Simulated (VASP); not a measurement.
# HfN in VASP: a series of runs, part 3 of 3

VASP 6.6.1. Earlier steps stand in the parts before.

### Step 5. Single point, PBEsol (strain -0.030 along x and y, +0.030 along z)

File INCAR:

```
SYSTEM = HfN
ALGO = Normal
EDIFF = 1E-6
ENCUT = 600
GGA = PS
GGA_COMPAT = .False.
ISIF = 2
ISMEAR = 0
LASPH = .True.
LCHARG = .False.
LREAL = .False.
LWAVE = .False.
NBANDS = 14
NELM = 120
PREC = Accurate
SIGMA = 0.15
```

File KPOINTS:

```
k-points
0
Gamma
  18 18 18
  0 0 0
```

File POSCAR:

```
HfN
1.0
    0.0000000000      2.1912300000      2.3267700000
    2.1912300000      0.0000000000      2.3267700000
    2.1912300000      2.1912300000      0.0000000000
Hf N
1 1
Direct
    0.0000000000      0.0000000000      0.0000000000
    0.5000000000      0.5000000000      0.5000000000
```

Potentials or basis: VASP PAW PBE potentials, release 64 (Hf_pv, N).

Command:

```bash
$ cat potpaw_PBE.64/Hf_pv/POTCAR potpaw_PBE.64/N/POTCAR > POTCAR
$ mpirun -np 1 vasp_std > vasp.out
```

OUTCAR:

```text
SYSTEM = HfN
   EDIFF = 1E-6
   ENCUT = 600
   GGA = PS
   ISIF = 2
   ISMEAR = 0
   LASPH = .True.
   LREAL = .False.
   NELM = 120
   PREC = Accurate

 ion  position               nearest neighbor table
   1  0.000  0.000  0.000-   2 2.19   2 2.19   2 2.19   2 2.19   2 2.33   2 2.33
   2  0.500  0.500  0.500-   1 2.19   1 2.19   1 2.19   1 2.19   1 2.33   1 2.33

  LATTYP: Found a body centered tetragonal cell.
 ALAT       =     3.0988671843
 C/A-ratio  =     1.5016906899

  Lattice vectors:

 A1 = (  -2.1912300000,   0.0000000000,   2.3267700000)
 A2 = (   2.1912300000,   0.0000000000,   2.3267700000)
 A3 = (   0.0000000000,   2.1912300000,  -2.3267700000)

Analysis of symmetry for initial positions (statically):
=====================================================================
 Subroutine PRICEL returns:
 Original cell was already a primitive cell.

 Routine SETGRP: Setting up the symmetry group for a
 body centered tetragonal supercell.

 Subroutine GETGRP returns: Found 16 space group operations
 (whereof 16 operations were pure point group operations)
 out of a pool of 16 trial point group operations.

The static configuration has the point symmetry D_4h.

Analysis of symmetry for dynamics (positions and initial velocities):
=====================================================================
 Subroutine PRICEL returns:
 Original cell was already a primitive cell.

 Routine SETGRP: Setting up the symmetry group for a
 body centered tetragonal supercell.

 Subroutine GETGRP returns: Found 16 space group operations
 (whereof 16 operations were pure point group operations)
 out of a pool of 16 trial point group operations.

The dynamic configuration has the point symmetry D_4h.

 Subroutine INISYM returns: Found 16 space group operations
 (whereof 16 operations are pure point group operations),
 and found     1 'primitive' translations

----------------------------------------------------------------------------------------

                                     Primitive cell

  volume of cell :      22.3439

  direct lattice vectors                    reciprocal lattice vectors
     0.000000000  2.191230000  2.326770000    -0.228182345  0.228182345  0.214890170
     2.191230000  0.000000000  2.326770000     0.228182345 -0.228182345  0.214890170
     2.191230000  2.191230000  0.000000000     0.228182345  0.228182345 -0.214890170

  length of vectors
     3.196145733  3.196145733  3.098867184     0.387701109  0.387701109  0.387701109

  position of ions in fractional coordinates (direct lattice)
     0.000000000  0.000000000  0.000000000
     0.500000000  0.500000000  0.500000000

  ion indices of the primitive-cell ions
   primitive index   ion index
                 1           1
                 2           2

----------------------------------------------------------------------------------------

 KPOINTS: k-points

Automatic generation of k-mesh.
 Grid dimensions read from file:
 generate k-points for:   18   18   18

 Generating k-lattice:

  Cartesian coordinates                     Fractional coordinates (reciprocal lattice)
    -0.012676797  0.012676797  0.011938343     0.055555556  0.000000000  0.000000000
     0.012676797 -0.012676797  0.011938343     0.000000000  0.055555556  0.000000000
     0.012676797  0.012676797 -0.011938343     0.000000000  0.000000000  0.055555556

  Length of vectors
     0.021538951  0.021538951  0.021538951

  Shift w.r.t. Gamma in fractional coordinates (k-lattice)
     0.000000000  0.000000000  0.000000000

 Subroutine IBZKPT returns following result:
 ===========================================

 Found    480 irreducible k-points:

 Following reciprocal coordinates:
            Coordinates               Weight
  0.000000  0.000000  0.000000      1.000000
  0.055556  0.000000  0.000000      8.000000
  0.111111  0.000000  0.000000      8.000000
  0.166667  0.000000  0.000000      8.000000
  0.222222  0.000000  0.000000      8.000000
  0.277778  0.000000  0.000000      8.000000
[... 16 lines left out ...]
 -0.277778  0.055556  0.000000      8.000000
 -0.222222  0.055556  0.000000      8.000000
 [... further k-points ...]
   k-points           NKPTS =    480   k-points in BZ     NKDIM =    480   number of bands    NBANDS=     14
   number of dos      NEDOS =    301   number of ions     NIONS =      2
   total plane-waves  NPLWV =  21952
   dimension x,y,z NGX =    28 NGY =   28 NGZ =   28
   dimension x,y,z NGXF=    56 NGYF=   56 NGZF=   56
   ions per type =               1   1
   NGX,Y,Z   is equivalent  to a cutoff of  14.56, 14.56, 15.02 a.u.
   NGXF,Y,Z  is equivalent  to a cutoff of  29.13, 29.13, 30.04 a.u.
 SYSTEM =  HfN
   PREC   = accura    normal or accurate (medium, high low for compatibility)
   ISTART =      0    job   : 0-new  1-cont  2-samecut
   ICHARG =      2    charge: 1-file 2-atom 10-const
   ISPIN  =      1    spin polarized calculation?
   LNONCOLLINEAR =      F non collinear calculations
   LSORBIT =      F    spin-orbit coupling
   LASPH  =      T    aspherical Exc in radial PAW
   ENCUT  =  600.0 eV  44.10 Ry    6.64 a.u.   6.38  6.38  6.19*2*pi/ulx,y,z
   NELM   =    120;   NELMIN=  2; NELMDL= -5     # of ELM steps
   EDIFF  = 0.1E-05   stopping-criterion for ELM
   LREAL  =      F    real-space projection
[... 7 lines left out ...]
   TEBEG  =    0.0;   TEEND  =   0.0 temperature during run
   PSTRESS=    0.0 pullay stress
   NELECT =      15.0000    total number of electrons
   NUPDOWN=      -1.0000    fix difference up-down
   EMIN   =  10.00;   EMAX   =-10.00  energy-range for DOS
   EFERMI =   0.00;   METHOD = LEGACY
   ISMEAR =     0;   SIGMA  =   0.15  broadening in eV -4-tet -1-fermi 0-gaus
   EFERMI_NEDOS =   21; number of points for ismear=-14 and -15
   IALGO  =     38    algorithm
   IMIX   =      4    mixing-type and parameters
     AMIX     =   0.40;   BMIX     =  1.00
     AMIX_MAG =   1.60;   BMIX_MAG =  1.00
  volume/ion in A,a.u.               =      11.17        75.39
  Fermi-wavevector in a.u.,A,eV,Ry     =   1.433460  2.708846 27.957339  2.054806
  Thomas-Fermi vector in A             =   2.552975
   LORBIT       =      0    0 simple, 1 ext, 2 COOP (PROOUT), +10 PAW based schemes
   GGA     = PS    functional components
   LHFCALC =     F    Hartree Fock is set to
   AEXX    =    0.0000 exact exchange contribution
   IVDW    =     0    specifies the selected vdW correction
   LEPSILON=     F    determine dielectric tensor
   LRPA    =     F    only Hartree local field effects (RPA)
 non-spin polarized calculation
 Gauss-broadening in eV      SIGMA  =   0.15
  energy-cutoff  :      600.00
  volume of cell :       22.34
 maximum number of plane-waves:       762
 NGX is ok and might be reduce to    28

 number of electron      15.0000001 magnetization

 Free energy of the ion-electron system (eV)
  ---------------------------------------------------
  ext. energy  EPLUGINS =         0.00000000
  ---------------------------------------------------
  free energy    TOTEN  =       -22.90490277 eV

  energy without entropy =      -22.89848752  energy(sigma->0) =      -22.90169515

 E-fermi :   8.4985     XC(G=0): -13.0517

 val. band max:        8.4957731197   @ k =   0.4444   0.0000   0.1667
 cond. band min:       8.4989323956   @ k =  -0.0556   0.0556   0.0000
 fundamental gap:      0.0031592759
 Fermi energy:         8.4984692953

 k-point     1 :       0.0000    0.0000    0.0000
  band No.  band energies     occupation
      1     -22.4881      2.00000
      2     -22.4193      2.00000
      3     -22.4193      2.00000
      4      -9.1576      2.00000
      5       5.2626      2.00000
      6       5.5678      2.00000
      7       5.5678      2.00000
      8       7.6384      2.00000
      9       8.3531      1.82959
     10       8.3531      1.82959
     11       9.1842      0.00000
     12      10.9671      0.00000
     13      11.5335      0.00000
     14      18.1344      0.00000
[... 375 lines left out ...]
 k-point    24 :      -0.2222    0.0556    0.0000
  band No.  band energies     occupation
      1     -23.0113      2.00000
      2     -22.5710      2.00000
      3     -22.4265      2.00000
      4      -7.7805      2.00000
      5       1.9855      2.00000
      6       3.2500      2.00000
      7       3.4279      2.00000
      8       9.0056      0.00000
      9       9.6368      0.00000
     10      10.2885      0.00000
     11      11.4748      0.00000
     12      14.7918      0.00000
     13      15.1399      0.00000
     14      20.9032      0.00000

 [... further k-points ...]

------------------------ aborting loop because EDIFF is reached ----------------------------------------

  FORCE on cell =-STRESS in cart. coord.  units (eV):
  Direction    XX          YY          ZZ          XY          YZ          ZX
  --------------------------------------------------------------------------------------
  -------------------------------------------------------------------------------------
  Total        2.3278786      2.3278786     -2.0565249      0.0000000     -0.0000000     -0.0000000
  in kB      166.9212104    166.9212104   -147.4637164      0.0000000     -0.0000000     -0.0000000
  external PRESSURE =      62.1262348 kB  Pullay stress =       0.0000000 kB

 VOLUME and BASIS-vectors are now :
 -----------------------------------------------------------------------------
  energy-cutoff  :      600.00
  volume of cell :       22.34
      direct lattice vectors                 reciprocal lattice vectors
     0.000000000  2.191230000  2.326770000    -0.228182345  0.228182345  0.214890170
     2.191230000  0.000000000  2.326770000     0.228182345 -0.228182345  0.214890170
     2.191230000  2.191230000  0.000000000     0.228182345  0.228182345 -0.214890170

 POSITION                                       TOTAL-FORCE (eV/Angst)
 -----------------------------------------------------------------------------------
      0.00000      0.00000      0.00000        -0.000000      0.000000     -0.000000
      2.19123      2.19123      2.32677         0.000000     -0.000000      0.000000
 -----------------------------------------------------------------------------------
    total drift:                                0.000000      0.000000      0.000000

  FREE ENERGIE OF THE ION-ELECTRON SYSTEM (eV)
  ---------------------------------------------------
  free  energy   TOTEN  =       -22.9049027678 eV

  energy  without entropy=      -22.8984875245  energy(sigma->0) =      -22.90169515
```

OSZICAR:

```text
N       E                     dE             d eps       ncg     rms          rms(c)
DAV:   1     0.428642481452E+02    0.42864E+02   -0.85388E+03 13464   0.114E+03
DAV:   2    -0.234025473205E+02   -0.66267E+02   -0.61730E+02 17442   0.260E+02
DAV:   3    -0.256527146819E+02   -0.22502E+01   -0.22388E+01 16060   0.400E+01
DAV:   4    -0.256610439371E+02   -0.83293E-02   -0.83264E-02 15788   0.277E+00
DAV:   5    -0.256610967653E+02   -0.52828E-04   -0.52827E-04 16032   0.195E-01    0.546E+01
DAV:   6    -0.230087530967E+02    0.26523E+01   -0.71585E+00 15980   0.219E+01    0.445E+01
DAV:   7    -0.229329210873E+02    0.75832E-01   -0.46722E-01 17136   0.601E+00    0.266E+01
DAV:   8    -0.229099391187E+02    0.22982E-01   -0.89087E-02 16404   0.262E+00    0.537E+00
DAV:   9    -0.229051165697E+02    0.48225E-02   -0.14148E-02 15510   0.964E-01    0.206E+00
DAV:  10    -0.229049303721E+02    0.18620E-03   -0.11392E-03 18126   0.325E-01    0.372E-01
DAV:  11    -0.229049029717E+02    0.27400E-04   -0.85782E-05 15686   0.945E-02    0.363E-02
DAV:  12    -0.229049027678E+02    0.20395E-06   -0.51434E-06 16856   0.198E-02
   1 F= -.22904903E+02 E0= -.22901695E+02  d E =-.641524E-02
```

Wall time 2.4 min (1 thread of Intel Xeon 8259CL, shared host); peak memory 0.32 GiB.

What came out:

```yaml
Free_energy: -22.9049 eV
Pressure: 6.2 GPa
Band_gap_on_the_k_mesh: zero (an odd number of electrons rules out a gap without spin polarisation)
```

Stress tensor (GPa, compression positive):
```
 16.69   0.00   0.00
  0.00  16.69   0.00
  0.00   0.00 -14.75
```

Caveat: the cell differs from its parent crystal (strain -0.030 along x and y, +0.030 along z); the stress differs along the axes, from -15 to 17 GPa; the PAW data sets were made with another functional, which shifts forces and pressure a little; spin-orbit coupling is left out, which moves the levels of the heavy elements; an odd number of electrons without spin polarisation forces a metal; a magnetic or distorted state may lie lower.

### Step 6. Single point, PBEsol (strain +0.000 along x and y, -0.030 along z)

INCAR: that of step 5 with these lines changed.

```diff
@@ -9,4 +9,6 @@
 LASPH = .True.
-LCHARG = .False.
+LCHARG = .True.
+LELF = .True.
 LREAL = .False.
+LVHAR = .True.
 LWAVE = .False.
```

KPOINTS is that of step 5.

File POSCAR:

```
HfN
1.0
    0.0000000000      2.2590000000      2.1912300000
    2.2590000000      0.0000000000      2.1912300000
    2.2590000000      2.2590000000      0.0000000000
Hf N
1 1
Direct
    0.0000000000      0.0000000000      0.0000000000
    0.5000000000      0.5000000000      0.5000000000
```

Potentials or basis: VASP PAW PBE potentials, release 64 (Hf_pv, N).

Command:

```bash
$ cat potpaw_PBE.64/Hf_pv/POTCAR potpaw_PBE.64/N/POTCAR > POTCAR
$ mpirun -np 1 vasp_std > vasp.out
```

Run time: 2.6 min. Hardware: 1 thread of Intel Xeon 8259CL, shared host; peak memory 0.32 GiB.

The run converged. Its results:

```
Free energy            : -22.9701 eV
Pressure               : 4.1 GPa
Band gap on the k mesh : zero (an odd number of electrons rules out a gap without spin polarisation)
```

Stress tensor (GPa, compression positive):
```
-1.78  0.00  0.00
 0.00 -1.78  0.00
 0.00  0.00 15.96
```

Levels at points of the mesh, in eV from the Fermi level:
```tsv
k point	band 5	band 6	band 7	band 8	band 9	band 10	band 11	band 12
(0.00, 0.00, 0.00)	-3.07	-3.07	-2.89	-0.49	-0.49	-0.14	1.59	1.79
(0.50, 0.00, 0.00)	-9.07	-6.34	-6.32	3.43	3.81	4.01	4.57	8.88
(0.50, 0.50, 0.00)	-5.13	-4.03	-3.76	-3.76	4.28	5.80	5.80	5.97
(0.50, 0.00, 0.50)	-5.48	-3.94	-3.70	-3.51	4.16	5.57	6.00	6.12
```

Caveat: the cell differs from its parent crystal (strain +0.000 along x and y, -0.030 along z); the stress differs along the axes, from -2 to 16 GPa; the PAW data sets were made with another functional, which shifts forces and pressure a little; spin-orbit coupling is left out, which moves the levels of the heavy elements; an odd number of electrons without spin polarisation forces a metal; a magnetic or distorted state may lie lower.

### Step 7. Single point, PBEsol (strain +0.000 along x and y, +0.030 along z)

File INCAR:

```
ALGO = Normal ; EDIFF = 1E-6
ENCUT = 600 ; GGA = PS
GGA_COMPAT = F ; ISIF = 2
ISMEAR = 0 ; LASPH = T
LCHARG = F ; LREAL = F
LWAVE = F ; NBANDS = 14
NELM = 120 ; PREC = Accurate
SIGMA = 0.15
```

File KPOINTS:

```
k-points
0
Gamma
  18 18 18
```

File POSCAR:

```
HfN
1.0
    0.0000000000      2.2590000000      2.3267700000
    2.2590000000      0.0000000000      2.3267700000
    2.2590000000      2.2590000000      0.0000000000
Hf N
1 1
Direct
    0.0000000000      0.0000000000      0.0000000000
    0.5000000000      0.5000000000      0.5000000000
```

Command:

```bash
$ cat potpaw_PBE.64/Hf_pv/POTCAR potpaw_PBE.64/N/POTCAR > POTCAR
$ mpirun -np 1 vasp_std > vasp.out
```

It took 2.3 min on 1 thread of Intel Xeon 8259CL, shared host; peak memory 0.33 GiB.

The run converged. Its results:

```
Free energy            : -22.9358 eV
Pressure               : -12.2 GPa
Band gap on the k mesh : zero (an odd number of electrons rules out a gap without spin polarisation)
```

Stress tensor (GPa, compression positive):
```
 -8.36   0.00   0.00
  0.00  -8.36   0.00
  0.00   0.00 -20.01
```

Levels at points of the mesh, in eV from the Fermi level:
```tsv
k point	band 5	band 6	band 7	band 8	band 9	band 10	band 11	band 12
(0.00, 0.00, 0.00)	-3.03	-2.90	-2.90	-0.56	-0.23	-0.23	1.08	2.09
(0.50, 0.00, 0.00)	-8.73	-6.04	-6.02	3.17	3.48	3.69	4.25	8.12
(0.50, 0.50, 0.00)	-5.57	-3.65	-3.55	-3.55	3.94	5.30	5.31	5.31
(0.50, 0.00, 0.50)	-5.28	-3.73	-3.72	-3.62	3.83	5.11	5.38	5.54
```

Caveat: the cell differs from its parent crystal (strain +0.000 along x and y, +0.030 along z); the stress differs along the axes, from -20 to -8 GPa; the PAW data sets were made with another functional, which shifts forces and pressure a little; spin-orbit coupling is left out, which moves the levels of the heavy elements; an odd number of electrons without spin polarisation forces a metal; a magnetic or distorted state may lie lower.

### Step 8. Summary

| cell | gap on the mesh (eV) | pressure (GPa) |
| --- | --- | --- |
| a = 3.099 Å, angles 60.0°, 2 atoms | none | 24.8 |
| a = 3.291 Å, angles 60.0°, 2 atoms | none | -24.9 |
| a = 3.123, b = 3.123, c = 3.099 Å, angles 60.3, 60.3, 59.5°, 2 atoms | none | 19.1 |
| a = 3.196, b = 3.196, c = 3.099 Å, angles 61.0, 61.0, 58.0°, 2 atoms | none | 6.2 |
| a = 3.147, b = 3.147, c = 3.195 Å, angles 59.5, 59.5, 61.0°, 2 atoms | none | 4.1 |
| a = 3.243, b = 3.243, c = 3.195 Å, angles 60.5, 60.5, 59.0°, 2 atoms | none | -12.2 |

Alike in all rows: task single point; level PBEsol; potentials or basis VASP PAW PBE potentials, release 64 (Hf_pv, N); no spin polarisation; k mesh 18 × 18 × 18; cutoff (eV) 600; smearing gaussian 0.15 eV.

Caveats: the PAW data sets were made with another functional, which shifts forces and pressure a little; spin-orbit coupling is left out, which moves the levels of the heavy elements; an odd number of electrons without spin polarisation forces a metal; a magnetic or distorted state may lie lower; the cell stands under pressure (at least some runs); the cell stands under tension (at least some runs); the stress differs along the axes, from 12 to 23 GPa (at least some runs).

Absolute energies hang on the potentials; compare differences alone.

The gap in the log of VASP goes by the Fermi energy; the results here count the filled bands.